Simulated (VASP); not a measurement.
# ScB2P3 in VASP: notebook

The runs below take ScB2P3 through single point, with PBE.

All numbers are computed with VASP 6.6.1; they aren't measurements. Logs are shortened: lines on timing, memory, paths and dates and some standing lists are left out, and cuts for length are marked.

### Step 1. The cell of the first run

The structure is hexagonal, space group P6/mmm (No. 191). The conventional cell has a = 5.402 Å, b = 5.402 Å, c = 2.965 Å, α = 90.00°, β = 90.00°, γ = 120.00°. Sc (site symmetry 6/mmm) has 2 Sc at 2.97 Å and 12 P at 3.08 Å and 6 B at 3.12 Å within 3.9 Å. B (site symmetry -6m2) has 6 P at 2.15 Å within 2.8 Å. P (site symmetry mmm) has 4 B at 2.15 Å and 4 P at 2.70 Å within 2.8 Å.

The cell was generated, and may not be a known phase.

### Step 2. Single point, PBE

Input file INCAR:

```
  ALGO = Normal
  EDIFF = 1E-6
  ENCUT = 500
  GGA = PE
  GGA_COMPAT = F
  ISIF = 2
  ISMEAR = 0
  LASPH = T
  LCHARG = F
  LREAL = F
  LWAVE = F
  NBANDS = 25
  NELM = 120
  PREC = Accurate
  SIGMA = 0.2
```

Input file KPOINTS:

```
k-points
0
Gamma
  4 4 4
```

Input file POSCAR:

```
ScB2P3
1.0
    5.4024418618      0.0000000000      0.0000000000
   -2.7012209309      4.6786518948      0.0000000000
    0.0000000000      0.0000000000      2.9651658779
Sc B P
1 2 3
Direct
    0.0000000000      0.0000000000      0.0000000000
    0.6666666667      0.3333333333      0.0000000000
    0.3333333333      0.6666666667      0.0000000000
    0.5000000000      0.0000000000      0.5000000000
    0.5000000000      0.5000000000      0.5000000000
    0.0000000000      0.5000000000      0.5000000000
```

Potentials or basis: VASP PAW PBE potentials, release 64 (Sc_sv, B, P).

On the command line:

```sh
$ cat potpaw_PBE.64/Sc_sv/POTCAR potpaw_PBE.64/B/POTCAR potpaw_PBE.64/P/POTCAR > POTCAR
$ mpirun -np 1 vasp_std > vasp.out
```

OUTCAR:

```text
EDIFF = 1E-6
   ENCUT = 500
   GGA = PE
   ISIF = 2
   ISMEAR = 0
   LASPH = T
   LREAL = F
   NELM = 120
   PREC = Accurate

 ion  position               nearest neighbor table
   1  0.000  0.000  0.000-   4 3.08   4 3.08   4 3.08   4 3.08   5 3.08   6 3.08   6 3.08   6 3.08
                             6 3.08   5 3.08   5 3.08   5 3.08
   2  0.667  0.333  0.000-   6 2.15   6 2.15   4 2.15   4 2.15   5 2.15   5 2.15
   3  0.333  0.667  0.000-   6 2.15   6 2.15   4 2.15   4 2.15   5 2.15   5 2.15
   4  0.500  0.000  0.500-   2 2.15   3 2.15   2 2.15   3 2.15   5 2.70   6 2.70   5 2.70   6 2.70
                             1 3.08   1 3.08   1 3.08   1 3.08
   5  0.500  0.500  0.500-   2 2.15   3 2.15   2 2.15   3 2.15   6 2.70   6 2.70   4 2.70   4 2.70
                             1 3.08   1 3.08   1 3.08   1 3.08
   6  0.000  0.500  0.500-   2 2.15   3 2.15   2 2.15   3 2.15   5 2.70   5 2.70   4 2.70   4 2.70
                             1 3.08   1 3.08   1 3.08   1 3.08

  LATTYP: Found a hexagonal cell.
 ALAT       =     5.4024418618
 C/A-ratio  =     0.5488566011

  Lattice vectors:

 A1 = (   5.4024418618,   0.0000000000,   0.0000000000)
 A2 = (  -2.7012209309,   4.6786518948,   0.0000000000)
 A3 = (   0.0000000000,   0.0000000000,   2.9651658779)

Analysis of symmetry for initial positions (statically):
=====================================================================
 Subroutine PRICEL returns:
 Original cell was already a primitive cell.

 Routine SETGRP: Setting up the symmetry group for a
 hexagonal supercell.

 Subroutine GETGRP returns: Found 24 space group operations
 (whereof 24 operations were pure point group operations)
 out of a pool of 24 trial point group operations.

The static configuration has the point symmetry D_6h.

Analysis of symmetry for dynamics (positions and initial velocities):
=====================================================================
 Subroutine PRICEL returns:
 Original cell was already a primitive cell.

 Routine SETGRP: Setting up the symmetry group for a
 hexagonal supercell.

 Subroutine GETGRP returns: Found 24 space group operations
 (whereof 24 operations were pure point group operations)
 out of a pool of 24 trial point group operations.

The dynamic configuration has the point symmetry D_6h.

 Subroutine INISYM returns: Found 24 space group operations
 (whereof 24 operations are pure point group operations),
 and found     1 'primitive' translations

----------------------------------------------------------------------------------------

                                     Primitive cell

  volume of cell :      74.9480

  direct lattice vectors                    reciprocal lattice vectors
     5.402441862  0.000000000  0.000000000     0.185101483  0.106868391  0.000000000
    -2.701220931  4.678651895  0.000000000     0.000000000  0.213736782  0.000000000
     0.000000000  0.000000000  2.965165878     0.000000000  0.000000000  0.337249261

  length of vectors
     5.402441862  5.402441862  2.965165878     0.213736782  0.213736782  0.337249261

  position of ions in fractional coordinates (direct lattice)
     0.000000000  0.000000000  0.000000000
     0.666666667  0.333333333  0.000000000
     0.333333333  0.666666667  0.000000000
     0.500000000  0.000000000  0.500000000
     0.500000000  0.500000000  0.500000000
     1.000000000  0.500000000  0.500000000

  ion indices of the primitive-cell ions
   primitive index   ion index
                 1           1
                 2           2
                 3           3
                 4           4
                 5           5
                 6           6

----------------------------------------------------------------------------------------

 KPOINTS: k-points

Automatic generation of k-mesh.
 Grid dimensions read from file:
 generate k-points for:    4    4    4

 Generating k-lattice:

  Cartesian coordinates                     Fractional coordinates (reciprocal lattice)
     0.046275371  0.026717098  0.000000000     0.250000000 -0.000000000  0.000000000
     0.000000000  0.053434195  0.000000000     0.000000000  0.250000000  0.000000000
     0.000000000  0.000000000  0.084312315     0.000000000  0.000000000  0.250000000

  Length of vectors
     0.053434195  0.053434195  0.084312315

  Shift w.r.t. Gamma in fractional coordinates (k-lattice)
     0.000000000  0.000000000  0.000000000

 Subroutine IBZKPT returns following result:
 ===========================================

 Found     12 irreducible k-points:

 Following reciprocal coordinates:
            Coordinates               Weight
  0.000000  0.000000  0.000000      1.000000
  0.250000  0.000000  0.000000      6.000000
  0.500000  0.000000  0.000000      3.000000
  0.250000  0.250000  0.000000      6.000000
  0.000000  0.000000  0.250000      2.000000
  0.250000  0.000000  0.250000     12.000000
  0.500000  0.000000  0.250000      6.000000
  0.250000  0.250000  0.250000     12.000000
  0.000000  0.000000  0.500000      1.000000
  0.250000  0.000000  0.500000      6.000000
  0.500000  0.000000  0.500000      3.000000
  0.250000  0.250000  0.500000      6.000000
   k-points           NKPTS =     12   k-points in BZ     NKDIM =     12   number of bands    NBANDS=     25
   number of dos      NEDOS =    301   number of ions     NIONS =      6
   total plane-waves  NPLWV =  38400
   dimension x,y,z NGX =    40 NGY =   40 NGZ =   24
   dimension x,y,z NGXF=    80 NGYF=   80 NGZF=   48
   ions per type =               1   2   3
   NGX,Y,Z   is equivalent  to a cutoff of  12.31, 12.31, 13.46 a.u.
   NGXF,Y,Z  is equivalent  to a cutoff of  24.62, 24.62, 26.91 a.u.
 SYSTEM =  unknown system
   PREC   = accura    normal or accurate (medium, high low for compatibility)
   ISTART =      0    job   : 0-new  1-cont  2-samecut
   ICHARG =      2    charge: 1-file 2-atom 10-const
   ISPIN  =      1    spin polarized calculation?
   LNONCOLLINEAR =      F non collinear calculations
   LSORBIT =      F    spin-orbit coupling
   LASPH  =      T    aspherical Exc in radial PAW
   ENCUT  =  500.0 eV  36.75 Ry    6.06 a.u.   9.85  9.85  5.41*2*pi/ulx,y,z
   NELM   =    120;   NELMIN=  2; NELMDL= -5     # of ELM steps
   EDIFF  = 0.1E-05   stopping-criterion for ELM
   LREAL  =      F    real-space projection
   EDIFFG = 0.1E-04   stopping-criterion for IOM
   NSW    =      0    number of steps for IOM
   IBRION =     -1    ionic relax: 0-MD 1-quasi-New 2-CG
   NFREE  =      0    steps in history (QN), initial steepest desc. (CG)
   ISIF   =      2    stress and relaxation
   ISYM   =      2    0-nonsym 1-usesym 2-fastsym
   POTIM  = 0.5000    time-step for ionic-motion
   TEBEG  =    0.0;   TEEND  =   0.0 temperature during run
   PSTRESS=    0.0 pullay stress
   NELECT =      32.0000    total number of electrons
   NUPDOWN=      -1.0000    fix difference up-down
   EMIN   =  10.00;   EMAX   =-10.00  energy-range for DOS
   EFERMI =   0.00;   METHOD = LEGACY
   ISMEAR =     0;   SIGMA  =   0.20  broadening in eV -4-tet -1-fermi 0-gaus
   EFERMI_NEDOS =   21; number of points for ismear=-14 and -15
   IALGO  =     38    algorithm
   IMIX   =      4    mixing-type and parameters
     AMIX     =   0.40;   BMIX     =  1.00
     AMIX_MAG =   1.60;   BMIX_MAG =  1.00
  volume/ion in A,a.u.               =      12.49        84.30
  Fermi-wavevector in a.u.,A,eV,Ry     =   1.232740  2.329541 20.676071  1.519648
  Thomas-Fermi vector in A             =   2.367498
   LORBIT       =      0    0 simple, 1 ext, 2 COOP (PROOUT), +10 PAW based schemes
   GGA     = PE    functional components
   LHFCALC =     F    Hartree Fock is set to
   AEXX    =    0.0000 exact exchange contribution
   IVDW    =     0    specifies the selected vdW correction
   LEPSILON=     F    determine dielectric tensor
   LRPA    =     F    only Hartree local field effects (RPA)
 non-spin polarized calculation
 Gauss-broadening in eV      SIGMA  =   0.20
  energy-cutoff  :      500.00
  volume of cell :       74.95
 maximum number of plane-waves:      1928
 NGX is ok and might be reduce to    40
   NGX = 19   NGY = 19   NGZ = 11

 number of electron      31.9999996 magnetization

 Free energy of the ion-electron system (eV)
  ---------------------------------------------------
  ext. energy  EPLUGINS =         0.00000000
  ---------------------------------------------------
  free energy    TOTEN  =       -33.57325144 eV

  energy without entropy =      -33.53092148  energy(sigma->0) =      -33.55208646

 E-fermi :   8.4538     XC(G=0): -11.4802

 val. band max:        8.3008505774   @ k =   0.2500   0.2500   0.2500
 cond. band min:       8.4967135892   @ k =   0.2500   0.0000   0.2500
 fundamental gap:      0.1958630118
 Fermi energy:         8.4538212699

 k-point     1 :       0.0000    0.0000    0.0000
  band No.  band energies     occupation
      1     -41.3413      2.00000
      2     -20.0106      2.00000
      3     -20.0106      2.00000
      4     -19.6585      2.00000
      5      -7.5522      2.00000
      6      -2.6972      2.00000
[... 17 lines left out ...]
     24      11.1515      0.00000
     25      13.5533      0.00000

 k-point     2 :       0.2500    0.0000    0.0000
  band No.  band energies     occupation
      1     -41.3413      2.00000
      2     -20.0127      2.00000
      3     -20.0112      2.00000
      4     -19.6585      2.00000
      5      -7.2307      2.00000
      6      -4.5032      2.00000
[... 17 lines left out ...]
     24      12.6114      0.00000
     25      12.6478      0.00000

 k-point     3 :       0.5000    0.0000    0.0000
  band No.  band energies     occupation
      1     -41.3413      2.00000
      2     -20.0149      2.00000
      3     -20.0118      2.00000
      4     -19.6585      2.00000
      5      -6.6191      2.00000
      6      -5.6563      2.00000
[... 216 lines left out ...]
 k-point    11 :       0.5000    0.0000    0.5000
  band No.  band energies     occupation
      1     -41.2805      2.00000
      2     -20.1574      2.00000
      3     -19.9497      2.00000
      4     -19.9484      2.00000
      5      -4.2035      2.00000
      6      -3.0732      2.00000
[... 17 lines left out ...]
     24      12.7513      0.00000
     25      12.7964      0.00000

 k-point    12 :       0.2500    0.2500    0.5000
  band No.  band energies     occupation
      1     -41.2805      2.00000
      2     -20.1574      2.00000
      3     -19.9494      2.00000
      4     -19.9487      2.00000
      5      -4.2010      2.00000
      6      -3.0742      2.00000
[... 17 lines left out ...]
     24      11.4908      0.00000
     25      13.6367      0.00000

------------------------ aborting loop because EDIFF is reached ----------------------------------------

  FORCE on cell =-STRESS in cart. coord.  units (eV):
  Direction    XX          YY          ZZ          XY          YZ          ZX
  --------------------------------------------------------------------------------------
  -------------------------------------------------------------------------------------
  Total        0.1776308      0.1776308      0.1786449      0.0000000     -0.0000000      0.0000000
  in kB        3.7972488      3.7972488      3.8189273      0.0000000     -0.0000000      0.0000000
  external PRESSURE =       3.8044750 kB  Pullay stress =       0.0000000 kB

 VOLUME and BASIS-vectors are now :
 -----------------------------------------------------------------------------
  energy-cutoff  :      500.00
  volume of cell :       74.95
      direct lattice vectors                 reciprocal lattice vectors
     5.402441862  0.000000000  0.000000000     0.185101483  0.106868391  0.000000000
    -2.701220931  4.678651895  0.000000000     0.000000000  0.213736782  0.000000000
     0.000000000  0.000000000  2.965165878     0.000000000  0.000000000  0.337249261

 POSITION                                       TOTAL-FORCE (eV/Angst)
 -----------------------------------------------------------------------------------
      0.00000      0.00000      0.00000         0.000000      0.000000      0.000000
      2.70122      1.55955      0.00000         0.000000     -0.000000      0.000000
     -0.00000      3.11910      0.00000        -0.000000      0.000000      0.000000
      2.70122      0.00000      1.48258         0.000000      0.000000      0.000000
      1.35061      2.33933      1.48258         0.000000      0.000000      0.000000
     -1.35061      2.33933      1.48258         0.000000      0.000000      0.000000
 -----------------------------------------------------------------------------------
    total drift:                               -0.000000     -0.000000     -0.000000

  FREE ENERGIE OF THE ION-ELECTRON SYSTEM (eV)
  ---------------------------------------------------
  free  energy   TOTEN  =       -33.5732514355 eV

  energy  without entropy=      -33.5309214845  energy(sigma->0) =      -33.55208646
```

It took 36 s on 1 thread of Intel Xeon 8259CL, shared host; peak memory 0.19 GiB.

Results:

```yaml
Free_energy: -33.5733 eV
Pressure: 0.4 GPa
Band_gap_on_the_k_mesh: zero (bands 16 and 17 overlap by 1.92 eV)
```

Caveat: the k points lie up to 0.53 Å⁻¹ apart, too coarse for converged energies and pressures of a metal.

[end of part 1 of 2]

The gap in the log of VASP goes by the Fermi energy; the results here count the filled bands.